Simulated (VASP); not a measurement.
# WSe2 (l.a) in VASP: single point with LDA

Aim: the single point of WSe2 (l.a) with LDA.

Program: VASP 6.6.1. These are calculated values, not measurements. Logs are shortened: lines on timing, memory, paths and dates and some standing lists are left out, and cuts for length are marked.

**1. The cell of the first run**

The cell holds a slab with vacuum, 3 atoms: a = 3.303 Å, b = 3.303 Å, c = 24.840 Å, α = 90.00°, β = 90.00°, γ = 120.00°.

**2. Single point, LDA**

INCAR reads:

```
PREC = Accurate
ENCUT = 400
EDIFF = 1E-6
ISMEAR = 0
SIGMA = 0.04
LREAL = F
LASPH = T
NELM = 120
ALGO = Normal
ISIF = 2
LWAVE = F
LCHARG = F
LDIPOL = T
IDIPOL = 3
DIPOL = 0.5 0.5 0.367
NBANDS = 20
GGA_COMPAT = F
NELMDL = -8
```

KPOINTS reads:

```
Automatic mesh
0
Gamma
  12 12 1
```

POSCAR reads:

```
WSe2
1.0
    3.3029713249      0.0000000000      0.0000000000
   -1.6514856624      2.8604570753      0.0000000000
    0.0000000000      0.0000000000     24.8400000000
Se W
2 1
Direct
    0.6666666667      0.3333333333      0.3011193742
    0.6666666667      0.3333333333      0.4335210522
    0.3333333333      0.6666666667      0.3673078923
```

Potentials or basis: VASP PAW LDA potentials, release 64 (Se, W_sv).

Started as:

```bash
$ cat potpaw_LDA.64/Se/POTCAR potpaw_LDA.64/W_sv/POTCAR > POTCAR
$ mpirun -np 1 vasp_std > vasp.out
```

OUTCAR:

```text
PREC = Accurate
   ENCUT = 400
   EDIFF = 1E-6
   ISMEAR = 0
   LREAL = F
   LASPH = T
   NELM = 120
   ISIF = 2
   NELMDL = -8

 ion  position               nearest neighbor table
   1  0.667  0.333  0.301-   3 2.52   3 2.52   3 2.52
   2  0.667  0.333  0.434-   3 2.52   3 2.52   3 2.52
   3  0.333  0.667  0.367-   1 2.52   1 2.52   1 2.52   2 2.52   2 2.52   2 2.52

  LATTYP: Found a hexagonal cell.
 ALAT       =     3.3029713249
 C/A-ratio  =     7.5205012568

  Lattice vectors:

 A1 = (   3.3029713249,   0.0000000000,   0.0000000000)
 A2 = (  -1.6514856624,   2.8604570753,   0.0000000000)
 A3 = (   0.0000000000,   0.0000000000,  24.8400000000)

Analysis of symmetry for initial positions (statically):
=====================================================================
 Subroutine PRICEL returns:
 Original cell was already a primitive cell.

 Routine SETGRP: Setting up the symmetry group for a
 hexagonal supercell.

 Subroutine GETGRP returns: Found  6 space group operations
 (whereof  6 operations were pure point group operations)
 out of a pool of 24 trial point group operations.

The static configuration has the point symmetry C_3v.

Analysis of symmetry for dynamics (positions and initial velocities):
=====================================================================
 Subroutine PRICEL returns:
 Original cell was already a primitive cell.

 Routine SETGRP: Setting up the symmetry group for a
 hexagonal supercell.

 Subroutine GETGRP returns: Found  6 space group operations
 (whereof  6 operations were pure point group operations)
 out of a pool of 24 trial point group operations.

The dynamic configuration has the point symmetry C_3v.

 Subroutine INISYM returns: Found  6 space group operations
 (whereof  6 operations are pure point group operations),
 and found     1 'primitive' translations

----------------------------------------------------------------------------------------

                                     Primitive cell

  volume of cell :     234.6885

  direct lattice vectors                    reciprocal lattice vectors
     3.302971325  0.000000000  0.000000000     0.302757700  0.174797239  0.000000000
    -1.651485662  2.860457075  0.000000000     0.000000000  0.349594479  0.000000000
     0.000000000  0.000000000 24.840000000     0.000000000  0.000000000  0.040257649

  length of vectors
     3.302971325  3.302971325 24.840000000     0.349594479  0.349594479  0.040257649

  position of ions in fractional coordinates (direct lattice)
     0.666666667  0.333333333  0.301119374
     0.666666667  0.333333333  0.433521052
     0.333333333  0.666666667  0.367307892

  ion indices of the primitive-cell ions
   primitive index   ion index
                 1           1
                 2           2
                 3           3

----------------------------------------------------------------------------------------

 KPOINTS: Automatic mesh

Automatic generation of k-mesh.
 Grid dimensions read from file:
 generate k-points for:   12   12    1

 Generating k-lattice:

  Cartesian coordinates                     Fractional coordinates (reciprocal lattice)
     0.025229808  0.014566437  0.000000000     0.083333333  0.000000000  0.000000000
     0.000000000  0.029132873  0.000000000     0.000000000  0.083333333  0.000000000
     0.000000000  0.000000000  0.040257649     0.000000000  0.000000000  1.000000000

  Length of vectors
     0.029132873  0.029132873  0.040257649

  Shift w.r.t. Gamma in fractional coordinates (k-lattice)
     0.000000000  0.000000000  0.000000000

 Subroutine IBZKPT returns following result:
 ===========================================

 Found     19 irreducible k-points:

 Following reciprocal coordinates:
            Coordinates               Weight
  0.000000  0.000000  0.000000      1.000000
  0.083333  0.000000  0.000000      6.000000
  0.166667  0.000000  0.000000      6.000000
  0.250000  0.000000  0.000000      6.000000
  0.333333  0.000000  0.000000      6.000000
  0.416667  0.000000  0.000000      6.000000
[... 11 lines left out ...]
  0.333333  0.250000  0.000000     12.000000
  0.333333  0.333333  0.000000      2.000000
   k-points           NKPTS =     19   k-points in BZ     NKDIM =     19   number of bands    NBANDS=     20
   number of dos      NEDOS =    301   number of ions     NIONS =      3
   total plane-waves  NPLWV =  93312
   dimension x,y,z NGX =    24 NGY =   24 NGZ =  162
   dimension x,y,z NGXF=    48 NGYF=   48 NGZF=  324
   ions per type =               2   1
   NGX,Y,Z   is equivalent  to a cutoff of  12.08, 12.08, 10.84 a.u.
   NGXF,Y,Z  is equivalent  to a cutoff of  24.16, 24.16, 21.68 a.u.
 SYSTEM =  unknown system
   PREC   = accura    normal or accurate (medium, high low for compatibility)
   ISTART =      0    job   : 0-new  1-cont  2-samecut
   ICHARG =      2    charge: 1-file 2-atom 10-const
   ISPIN  =      1    spin polarized calculation?
   LNONCOLLINEAR =      F non collinear calculations
   LSORBIT =      F    spin-orbit coupling
   LASPH  =      T    aspherical Exc in radial PAW
   ENCUT  =  400.0 eV  29.40 Ry    5.42 a.u.   5.39  5.39 40.51*2*pi/ulx,y,z
   NELM   =    120;   NELMIN=  2; NELMDL= -8     # of ELM steps
   EDIFF  = 0.1E-05   stopping-criterion for ELM
   LREAL  =      F    real-space projection
   EDIFFG = 0.1E-04   stopping-criterion for IOM
   NSW    =      0    number of steps for IOM
   IBRION =     -1    ionic relax: 0-MD 1-quasi-New 2-CG
   NFREE  =      0    steps in history (QN), initial steepest desc. (CG)
   ISIF   =      2    stress and relaxation
   ISYM   =      2    0-nonsym 1-usesym 2-fastsym
   POTIM  = 0.5000    time-step for ionic-motion
   TEBEG  =    0.0;   TEEND  =   0.0 temperature during run
   PSTRESS=    0.0 pullay stress
   NELECT =      26.0000    total number of electrons
   NUPDOWN=      -1.0000    fix difference up-down
   EMIN   =  10.00;   EMAX   =-10.00  energy-range for DOS
   EFERMI =   0.00;   METHOD = LEGACY
   ISMEAR =     0;   SIGMA  =   0.04  broadening in eV -4-tet -1-fermi 0-gaus
   EFERMI_NEDOS =   21; number of points for ismear=-14 and -15
   IALGO  =     38    algorithm
   IMIX   =      4    mixing-type and parameters
     AMIX     =   0.40;   BMIX     =  1.00
     AMIX_MAG =   1.60;   BMIX_MAG =  1.00
  volume/ion in A,a.u.               =      78.23       527.92
  Fermi-wavevector in a.u.,A,eV,Ry     =   0.786265  1.485824  8.411283  0.618212
  Thomas-Fermi vector in A             =   1.890768
   LORBIT       =      0    0 simple, 1 ext, 2 COOP (PROOUT), +10 PAW based schemes
   GGA     = CA    functional components
   LHFCALC =     F    Hartree Fock is set to
   AEXX    =    0.0000 exact exchange contribution
   IVDW    =     0    specifies the selected vdW correction
   LEPSILON=     F    determine dielectric tensor
   LRPA    =     F    only Hartree local field effects (RPA)
 non-spin polarized calculation
 Gauss-broadening in eV      SIGMA  =   0.04
  energy-cutoff  :      400.00
  volume of cell :      234.69
 maximum number of plane-waves:      4341
 NGX is ok and might be reduce to    24
   NGX = 11   NGY = 11   NGZ = 81

 dipolmoment           0.000000      0.000000      0.000008 electrons x Angstroem

 number of electron      26.0000003 magnetization

 dipolmoment           0.000000      0.000000     -0.000031 electrons x Angstroem

 Free energy of the ion-electron system (eV)
  ---------------------------------------------------
  ext. energy  EPLUGINS =         0.00000000
  ---------------------------------------------------
  free energy    TOTEN  =       -24.10284405 eV

  energy without entropy =      -24.10284405  energy(sigma->0) =      -24.10284405

 E-fermi :  -2.2943     XC(G=0):  -3.2807

 val. band max:       -2.5104475407   @ k =   0.3333   0.3333   0.0000
 cond. band min:      -0.9865882474   @ k =   0.3333   0.3333   0.0000
 fundamental gap:      1.5238592933
 Fermi energy:        -2.2943132750

 k-point     1 :       0.0000    0.0000    0.0000
  band No.  band energies     occupation
      1     -76.0363      2.00000
      2     -40.5450      2.00000
      3     -40.4249      2.00000
      4     -40.4249      2.00000
      5     -17.3125      2.00000
      6     -15.9541      2.00000
[... 12 lines left out ...]
     19       2.5628      0.00000
     20       2.8848      0.00000

 k-point     2 :       0.0833    0.0000    0.0000
  band No.  band energies     occupation
      1     -76.0357      2.00000
      2     -40.5419      2.00000
      3     -40.4407      2.00000
      4     -40.4286      2.00000
      5     -17.2082      2.00000
      6     -15.9053      2.00000
[... 12 lines left out ...]
     19       2.7004      0.00000
     20       3.1136      0.00000

 k-point     3 :       0.1667    0.0000    0.0000
  band No.  band energies     occupation
      1     -76.0338      2.00000
      2     -40.5336      2.00000
      3     -40.4836      2.00000
      4     -40.4386      2.00000
      5     -16.9097      2.00000
      6     -15.7661      2.00000
[... 12 lines left out ...]
     19       3.0841      0.00000
     20       3.5743      0.00000

 k-point     4 :       0.2500    0.0000    0.0000
  band No.  band energies     occupation
      1     -76.0312      2.00000
      2     -40.5416      2.00000
      3     -40.5222      2.00000
      4     -40.4523      2.00000
      5     -16.4621      2.00000
      6     -15.5596      2.00000
[... 314 lines left out ...]
 k-point    18 :       0.3333    0.2500    0.0000
  band No.  band energies     occupation
      1     -76.0252      2.00000
      2     -40.6163      2.00000
      3     -40.5459      2.00000
      4     -40.4951      2.00000
      5     -15.1319      2.00000
      6     -14.9485      2.00000
[... 12 lines left out ...]
     19       4.6769      0.00000
     20       5.9469      0.00000

 k-point    19 :       0.3333    0.3333    0.0000
  band No.  band energies     occupation
      1     -76.0249      2.00000
      2     -40.5990      2.00000
      3     -40.5728      2.00000
      4     -40.4936      2.00000
      5     -15.0453      2.00000
      6     -14.9047      2.00000
[... 12 lines left out ...]
     19       3.9739      0.00000
     20       6.1809      0.00000

------------------------ aborting loop because EDIFF is reached ----------------------------------------

 vacuum level on the upper side and lower side of the slab       (xc-potential included)        -0.009        -0.008

  FORCE on cell =-STRESS in cart. coord.  units (eV):
  Direction    XX          YY          ZZ          XY          YZ          ZX
  --------------------------------------------------------------------------------------
  -------------------------------------------------------------------------------------
  Total       -1.2697713     -1.2697713      0.2627254     -0.0000000      0.0000000      0.0000000
  in kB       -8.6685063     -8.6685063      1.7935804     -0.0000000      0.0000000      0.0000000
  external PRESSURE =      -5.1811440 kB  Pullay stress =       0.0000000 kB

 VOLUME and BASIS-vectors are now :
 -----------------------------------------------------------------------------
  energy-cutoff  :      400.00
  volume of cell :      234.69
      direct lattice vectors                 reciprocal lattice vectors
     3.302971325  0.000000000  0.000000000     0.302757700  0.174797239  0.000000000
    -1.651485662  2.860457075  0.000000000     0.000000000  0.349594479  0.000000000
     0.000000000  0.000000000 24.840000000     0.000000000  0.000000000  0.040257649

 POSITION                                       TOTAL-FORCE (eV/Angst)
 -----------------------------------------------------------------------------------
      1.65149      0.95349      7.47981         0.000000     -0.000000     -0.092304
      1.65149      0.95349     10.76866        -0.000000      0.000000      0.083172
     -0.00000      1.90697      9.12393        -0.000000      0.000000      0.009132
 -----------------------------------------------------------------------------------
    total drift:                               -0.000000      0.000000     -0.000057

  FREE ENERGIE OF THE ION-ELECTRON SYSTEM (eV)
  ---------------------------------------------------
  free  energy   TOTEN  =       -24.1028440471 eV

  energy  without entropy=      -24.1028440471  energy(sigma->0) =      -24.10284405

 vacuum level on the upper side and lower side of the slab         2.920         2.926
```

It took 71 s on 1 thread of Intel Xeon Platinum 8375C at 2.90GHz (Ice Lake), shared host; peak memory 0.25 GiB.

What came out:

```
Free energy            : -24.1028 eV
Largest force          : 0.092 eV/Å
Band gap on the k mesh : 1.52 eV, direct
```

Forces in eV/Å, atoms in the order of the input:
```
Se   0.000  0.000 -0.092
Se   0.000  0.000  0.083
W    0.000  0.000  0.009
```

Levels at points of the mesh, in eV from the valence-band top:
```
           k point  band 11  band 12  band 13  band 14  band 15  band 16
(0.00, 0.00, 0.00)    -1.30    -1.30    -0.22     3.01     3.01     3.26
(0.50, 0.00, 0.00)    -2.00    -0.93    -0.92     2.38     2.78     3.79
```

Caveat: spin-orbit coupling is left out, which moves the levels of the heavy elements.
